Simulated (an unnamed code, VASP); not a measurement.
## One calculation of IrRh4, two programs

```
Ir Rh
1.0
    -3.03648    3.03648    1.92039
     3.03648   -3.03648    1.92039
     3.03648    3.03648   -1.92039
Ir Rh
1 4
Direct
  0.00000 0.00000 0.00000
  0.20095 0.60137 0.80232
  0.79905 0.39863 0.19768
  0.60137 0.79905 0.40042
  0.39863 0.20095 0.59958
```

Alike in both runs: task single point; functional LDA; k mesh 12 × 12 × 12; occupations fermi-dirac, width 0.15 eV; no spin polarisation.

```csv
,VASP,unnamed code
version,VASP 6.6.1,unnamed code
potentials or method,"VASP PAW LDA potentials, release 64 (Ir, Rh_pv)","scalar-relativistic, plane waves, PAW"
plane-wave cutoff (eV),500,420
valence electrons in the cell,69,85
```

VASP gave:

| Property | Result |
| --- | --- |
| gap on the k mesh at the Fermi level (eV) | none |
| pressure (GPa) | -15.4 |
| rms of the force components (eV/Å) | 0.006 |

Task: Which values does the unnamed code return?

Result: gap on the k mesh at the Fermi level (eV): none; pressure (GPa): -16.5; rms of the force components (eV/Å): 0.015.

LDA's correlation is that of Perdew and Zunger in VASP and of Perdew and Wang (1992) in the unnamed code. Atom by atom the forces differ by 0.009 eV/Å (rms over components). A gap of «none» marks a metal or a gap that the smearing closes. VASP's potentials hold 69 valence electrons a cell and the unnamed code's 85, so a difference there can come from the potentials and not from the codes.

Neither program's run includes spin-orbit coupling.

Cost of the runs:

- unnamed code: 41 s of wall time on 1 thread of an Intel Xeon Platinum 8259CL (Skylake/Cascade Lake), started by `dft run input.yaml --threads 1 --pin off --max-ram 2560MiB --backend cpu --events-out ev --progress --plain --runs-dir out`.

Each run was timed once on a host shared with other jobs, which can slow it. A time includes anything else that the run computed. The unnamed code was a development build.
